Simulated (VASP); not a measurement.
# CdSe (P6_3mc) in VASP: elastic constants with PBEsol

Aim: the elastic constants of CdSe with PBEsol.

All numbers are computed with VASP 6.6.1; they aren't measurements. Logs are shortened: lines on timing, memory, paths and dates and some standing lists are left out, and cuts for length are marked.

## 1. The cell of the first run

Symmetry: P6_3mc, No. 186, hexagonal system. Conventional cell: a = 4.301 Å, b = 4.301 Å, c = 7.022 Å, α = 90.00°, β = 90.00°, γ = 120.00°. Cd (site symmetry 3m) has 4 Se at 2.63 to 2.64 Å within 3.5 Å. Within 3.5 Å of Se (site symmetry 3m) lie 4 Cd at 2.63 to 2.64 Å.

## 2. Elastic constants, PBEsol

Contents of INCAR:

```
SYSTEM = CdSe
PREC = Accurate
ENCUT = 500
EDIFF = 1E-8
ISMEAR = 0
SIGMA = 0.01
LREAL = .FALSE.
LASPH = .TRUE.
NELM = 120
ALGO = Normal
ISIF = 3
LWAVE = .FALSE.
LCHARG = .TRUE.
GGA = PS
IBRION = 6
NFREE = 2
POTIM = 0.015
NSW = 1
GGA_COMPAT = .FALSE.
```

Contents of KPOINTS:

```
Automatic mesh
0
G
  6 6 4
  0 0 0
```

Contents of POSCAR:

```
CdSe
1.0
    4.3011016630      0.0000000000      0.0000000000
   -2.1505508315      3.7248633044      0.0000000000
    0.0000000000      0.0000000000      7.0222409791
Cd Se
2 2
Direct
    0.3333333333      0.6666666667      0.0046992087
    0.6666666667      0.3333333333      0.5046992087
    0.3333333333      0.6666666667      0.3803007913
    0.6666666667      0.3333333333      0.8803007913
```

Potentials or basis: VASP PAW PBE potentials, release 64 (Cd, Se).

Run with:

```sh
$ cat potpaw_PBE.64/Cd/POTCAR potpaw_PBE.64/Se/POTCAR > POTCAR
$ mpirun -np 1 vasp_std > vasp.out
```

OUTCAR:

```text
SYSTEM = CdSe
   PREC = Accurate
   ENCUT = 500
   EDIFF = 1E-8
   ISMEAR = 0
   LREAL = .FALSE.
   LASPH = .TRUE.
   NELM = 120
   ISIF = 3
   GGA = PS
   IBRION = 6
   NFREE = 2
   POTIM = 0.015
   NSW = 1

 ion  position               nearest neighbor table
   1  0.333  0.667  0.005-   4 2.63   4 2.63   4 2.63   3 2.64
   2  0.667  0.333  0.505-   3 2.63   3 2.63   3 2.63   4 2.64
   3  0.333  0.667  0.380-   2 2.63   2 2.63   2 2.63   1 2.64
   4  0.667  0.333  0.880-   1 2.63   1 2.63   1 2.63   2 2.64

  LATTYP: Found a hexagonal cell.
 ALAT       =     4.3011016630
 C/A-ratio  =     1.6326610086

  Lattice vectors:

 A1 = (   4.3011016630,   0.0000000000,   0.0000000000)
 A2 = (  -2.1505508315,   3.7248633044,   0.0000000000)
 A3 = (   0.0000000000,   0.0000000000,   7.0222409791)

Analysis of symmetry for initial positions (statically):
=====================================================================
 Subroutine PRICEL returns:
 Original cell was already a primitive cell.

 Routine SETGRP: Setting up the symmetry group for a
 hexagonal supercell.

 Subroutine GETGRP returns: Found 12 space group operations
 (whereof  6 operations were pure point group operations)
 out of a pool of 24 trial point group operations.

The static configuration has the point symmetry C_3v.
 The point group associated with its full space group is C_6v.

Analysis of symmetry for dynamics (positions and initial velocities):
=====================================================================
 Subroutine PRICEL returns:
 Original cell was already a primitive cell.

 Routine SETGRP: Setting up the symmetry group for a
 hexagonal supercell.

 Subroutine GETGRP returns: Found 12 space group operations
 (whereof  6 operations were pure point group operations)
 out of a pool of 24 trial point group operations.

The dynamic configuration has the point symmetry C_3v.
 The point group associated with its full space group is C_6v.

 Subroutine INISYM returns: Found 12 space group operations
 (whereof  6 operations are pure point group operations),
 and found     1 'primitive' translations

----------------------------------------------------------------------------------------

                                     Primitive cell

  volume of cell :     112.5034

  direct lattice vectors                    reciprocal lattice vectors
     4.301101663  0.000000000  0.000000000     0.232498573  0.134233114  0.000000000
    -2.150550831  3.724863304  0.000000000     0.000000000  0.268466228  0.000000000
     0.000000000  0.000000000  7.022240979     0.000000000  0.000000000  0.142404683

  length of vectors
     4.301101663  4.301101663  7.022240979     0.268466228  0.268466228  0.142404683

  position of ions in fractional coordinates (direct lattice)
     0.333333333  0.666666667  0.004699209
     0.666666667  0.333333333  0.504699209
     0.333333333  0.666666667  0.380300791
     0.666666667  0.333333333  0.880300791

  ion indices of the primitive-cell ions
   primitive index   ion index
                 1           1
                 2           2
                 3           3
                 4           4

----------------------------------------------------------------------------------------

 KPOINTS: Automatic mesh

Automatic generation of k-mesh.
 Grid dimensions read from file:
 generate k-points for:    6    6    4

 Generating k-lattice:

  Cartesian coordinates                     Fractional coordinates (reciprocal lattice)
     0.038749762  0.022372186  0.000000000     0.166666667  0.000000000  0.000000000
     0.000000000  0.044744371  0.000000000     0.000000000  0.166666667  0.000000000
     0.000000000  0.000000000  0.035601171     0.000000000  0.000000000  0.250000000

  Length of vectors
     0.044744371  0.044744371  0.035601171

  Shift w.r.t. Gamma in fractional coordinates (k-lattice)
     0.000000000  0.000000000  0.000000000
[... 40 lines left out ...]
   ICHARG =      2    charge: 1-file 2-atom 10-const
   ISPIN  =      1    spin polarized calculation?
   LNONCOLLINEAR =      F non collinear calculations
   LSORBIT =      F    spin-orbit coupling
   LASPH  =      T    aspherical Exc in radial PAW
   ENCUT  =  500.0 eV  36.75 Ry    6.06 a.u.   7.84  7.84 12.80*2*pi/ulx,y,z
   NELM   =    120;   NELMIN=  2; NELMDL= -5     # of ELM steps
   EDIFF  = 0.1E-07   stopping-criterion for ELM
   LREAL  =      F    real-space projection
   EDIFFG = 0.1E-06   stopping-criterion for IOM
   NSW    =     85    number of steps for IOM
   IBRION =      6    ionic relax: 0-MD 1-quasi-New 2-CG
   NFREE  =      2    steps in history (QN), initial steepest desc. (CG)
   ISIF   =      3    stress and relaxation
   ISYM   =      2    0-nonsym 1-usesym 2-fastsym
   POTIM  = 0.0150    time-step for ionic-motion
   TEBEG  =    0.0;   TEEND  =   0.0 temperature during run
   PSTRESS=    0.0 pullay stress
   NELECT =      36.0000    total number of electrons
   NUPDOWN=      -1.0000    fix difference up-down
   EMIN   =  10.00;   EMAX   =-10.00  energy-range for DOS
   EFERMI =   0.00;   METHOD = LEGACY
   ISMEAR =     0;   SIGMA  =   0.01  broadening in eV -4-tet -1-fermi 0-gaus
   EFERMI_NEDOS =   21; number of points for ismear=-14 and -15
   IALGO  =     38    algorithm
   IMIX   =      4    mixing-type and parameters
     AMIX     =   0.40;   BMIX     =  1.00
     AMIX_MAG =   1.60;   BMIX_MAG =  1.00
  volume/ion in A,a.u.               =      28.13       189.80
  Fermi-wavevector in a.u.,A,eV,Ry     =   1.119748  2.116017 17.059477  1.253836
  Thomas-Fermi vector in A             =   2.256390
   LORBIT       =      0    0 simple, 1 ext, 2 COOP (PROOUT), +10 PAW based schemes
   GGA     = PS    functional components
   LHFCALC =     F    Hartree Fock is set to
   AEXX    =    0.0000 exact exchange contribution
   IVDW    =     0    specifies the selected vdW correction
   LEPSILON=     F    determine dielectric tensor
   LRPA    =     F    only Hartree local field effects (RPA)
 finite differences with symmetry
 non-spin polarized calculation
 Gauss-broadening in eV      SIGMA  =   0.01
  energy-cutoff  :      500.00
  volume of cell :      112.50
 maximum number of plane-waves:      2868
 NGX is ok and might be reduce to    32
   NGX = 15   NGY = 15   NGZ = 25

--------------------------------------- Ionic step        1  -------------------------------------------

 number of electron      35.9999992 magnetization

 Free energy of the ion-electron system (eV)
  ---------------------------------------------------
  ext. energy  EPLUGINS =         0.00000000
  ---------------------------------------------------
  free energy    TOTEN  =       -12.34656517 eV

  energy without entropy =      -12.34656517  energy(sigma->0) =      -12.34656517

------------------------ aborting loop because EDIFF is reached ----------------------------------------

  FORCE on cell =-STRESS in cart. coord.  units (eV):
  Direction    XX          YY          ZZ          XY          YZ          ZX
  --------------------------------------------------------------------------------------
  -------------------------------------------------------------------------------------
  Total        0.2608657      0.2608657      0.2335556      0.0000000      0.0000000      0.0000000
  in kB        3.7150253      3.7150253      3.3260983      0.0000000      0.0000000      0.0000000
  external PRESSURE =       3.5853830 kB  Pullay stress =       0.0000000 kB
[... 95 lines left out ...]
  FREE ENERGIE OF THE ION-ELECTRON SYSTEM (eV)
  ---------------------------------------------------
  free  energy   TOTEN  =       -12.3341314876 eV

  energy  without entropy=      -12.3341314876  energy(sigma->0) =      -12.33413149

[... ionic steps 4 to 18 ...]

--------------------------------------- Ionic step       19  -------------------------------------------

 number of electron      35.9999992 magnetization

------------------------ aborting loop because EDIFF is reached ----------------------------------------
[... 71 lines left out ...]
--------------------------------------- Ionic step       21  -------------------------------------------

 number of electron      35.9999992 magnetization

 Free energy of the ion-electron system (eV)
  ---------------------------------------------------
  ext. energy  EPLUGINS =         0.00000000
  ---------------------------------------------------
  free energy    TOTEN  =       -12.34578737 eV

  energy without entropy =      -12.34578737  energy(sigma->0) =      -12.34578737

 E-fermi :   0.8932     XC(G=0):  -9.0911

 val. band max:        0.8229924329   @ k =   0.0000   0.0000   0.0000
 cond. band min:       1.3578710467   @ k =   0.0000   0.0000   0.0000
 fundamental gap:      0.5348786137
 Fermi energy:         0.8931502719

 k-point     1 :       0.0000    0.0000    0.0000
  band No.  band energies     occupation
      1     -11.8120      2.00000
      2     -11.4252      2.00000
      3      -7.0956      2.00000
      4      -7.0805      2.00000
      5      -7.0805      2.00000
      6      -7.0094      2.00000
[... 620 lines left out ...]
  FREE ENERGIE OF THE ION-ELECTRON SYSTEM (eV)
  ---------------------------------------------------
  free  energy   TOTEN  =       -12.3457873653 eV

  energy  without entropy=      -12.3457873653  energy(sigma->0) =      -12.34578737

 INTERNAL STRAIN TENSORS FROM STRAINED CELLS
 ============================================

 INTERNAL STRAIN TENSOR FOR ION    1 for displacements in x,y,z  (eV/Angst):
          X           Y           Z          XY          YZ          ZX
  --------------------------------------------------------------------------------
  x     0.00000    -0.00000     0.00000    -5.31172     0.00000    -3.88960
  y    -5.32284     5.31695    -0.00000     0.00000    -3.88924    -0.00003
  z    -3.83307    -3.83535     7.34766     0.00010    -0.00606    -0.00001

 INTERNAL STRAIN TENSORS FROM DISPLACED ATOMS
 ============================================

 INTERNAL STRAIN TENSOR FOR ION    1 for displacements in x,y,z  (eV/Angst):
          X           Y           Z          XY          YZ          ZX
  --------------------------------------------------------------------------------
  x     0.00000    -0.00000    -0.00000    -5.29352    -0.00000    -3.89058
  y    -5.29352     5.29352     0.00000    -0.00000    -3.89058     0.00000
  z    -3.81511    -3.81511     7.29635     0.00000     0.00000     0.00000

 INTERNAL STRAIN TENSOR FOR ION    4 for displacements in x,y,z  (eV/Angst):
          X           Y           Z          XY          YZ          ZX
  --------------------------------------------------------------------------------
  x     0.00000     0.00000    -0.00000     6.54250     0.00000     3.88706
  y     6.54250    -6.54250     0.00000     0.00000     3.88706    -0.00000
  z     3.81521     3.81521    -7.29752     0.00000     0.00000     0.00000

 Eigenvectors and eigenvalues of the dynamical matrix
 ----------------------------------------------------

   1 f  =    5.580965 THz    35.066236 2PiTHz  186.160950 cm-1    23.081006 meV
             X         Y         Z           dx          dy          dz
     -0.000000  2.483242  0.032999     0.000000   -0.000000    0.273407
      2.150551  1.241621  3.544119    -0.000000    0.000000   -0.273407
     -0.000000  2.483242  2.670564     0.000000   -0.000000   -0.652111
      2.150551  1.241621  6.181684    -0.000000    0.000000    0.652111
[... 71 lines left out ...]
  12 f/i=    0.003096 THz     0.019453 2PiTHz    0.103273 cm-1     0.012804 meV
             X         Y         Z           dx          dy          dz
     -0.000000  2.483242  0.032999    -0.000000   -0.000000   -0.542220
      2.150551  1.241621  3.544119    -0.000000   -0.000000   -0.542220
     -0.000000  2.483242  2.670564    -0.000000   -0.000000   -0.453869
      2.150551  1.241621  6.181684    -0.000000   -0.000000   -0.453869

--------------------------------------------------------------------------------------------------------

 ELASTIC MODULI CONTR FROM IONIC RELAXATION (kBar)
 Direction    XX          YY          ZZ          XY          YZ          ZX
 --------------------------------------------------------------------------------
 XX        -297.3819    123.6449    166.1460      0.0000      0.0000      0.0000
 YY         123.6449   -297.3819    166.1460     -0.0000      0.0000     -0.0000
 ZZ         166.1460    166.1460   -317.7733     -0.0000     -0.0000     -0.0000
 XY           0.0000     -0.0000     -0.0000   -210.5134      0.0000      0.0000
 YZ           0.0000     -0.0000     -0.0000      0.0000    -85.8846      0.0000
 ZX           0.0000     -0.0000     -0.0000      0.0000      0.0000    -85.8846
 --------------------------------------------------------------------------------

 TOTAL ELASTIC MODULI (kBar)
 Direction    XX          YY          ZZ          XY          YZ          ZX
 --------------------------------------------------------------------------------
 XX         742.9866    459.1309    389.0653      0.0000      0.0000      0.0000
 YY         459.1309    742.9866    389.0653     -0.0000      0.0000     -0.0000
 ZZ         389.0653    389.0653    839.0847     -0.0000     -0.0000     -0.0000
 XY           0.0000     -0.0000     -0.0000    141.9279      0.0000      0.0000
 YZ           0.0000     -0.0000     -0.0000      0.0000    126.7825      0.0000
 ZX           0.0000     -0.0000     -0.0000      0.0000      0.0000    126.7826
 --------------------------------------------------------------------------------
```

Wall time 21 min (1 thread of Intel Xeon Platinum 8259CL at 2.50GHz (Skylake/Cascade Lake), shared host); peak memory 0.43 GiB.

What came out:

```
Voigt bulk modulus                                      : 54 GPa
Highest phonon frequency at Γ, LO-TO splitting left out : 186 cm⁻¹
```

Phonon frequencies in cm⁻¹ (negative: imaginary):
```csv
q point,frequencies
"(0.000, 0.000, 0.000)",0 0 0 31 31 122 167 171 171 174 174 186
```

Elastic tensor in Voigt notation (GPa, in the Cartesian axes of the cell as first typed):
```
75 46 39  0  0  0
46 75 39  0  0  0
39 39 84  0  0  0
 0  0  0 13  0  0
 0  0  0  0 13  0
 0  0  0  0  0 14
```

Clamped-ion elastic tensor (GPa):
```
104  34  23   0   0   0
 34 104  23   0   0   0
 23  23 116   0   0   0
  0   0   0  21   0   0
  0   0   0   0  21   0
  0   0   0   0   0  35
```

Note on the elastic constants: the cell is under a pressure of 0.36 GPa, the mean of the first three numbers on the first "in kB" line of OUTCAR. By the convention of its IBRION = 6 tables, VASP leaves the pressure out of the nine constants of the upper-left block (C11, C12, …, C33). The slopes of stress against strain, which give the moduli and decide stability, include it. So 0.36 GPa was added to those nine, and the others, such as C44, are unchanged. That makes C11 75 GPa in place of 74, and the Voigt bulk modulus 54 GPa in place of 53. The table in the OUTCAR excerpt is as VASP printed it.

Caveat: the PAW data sets were made with another functional, which shifts forces and pressure a little.
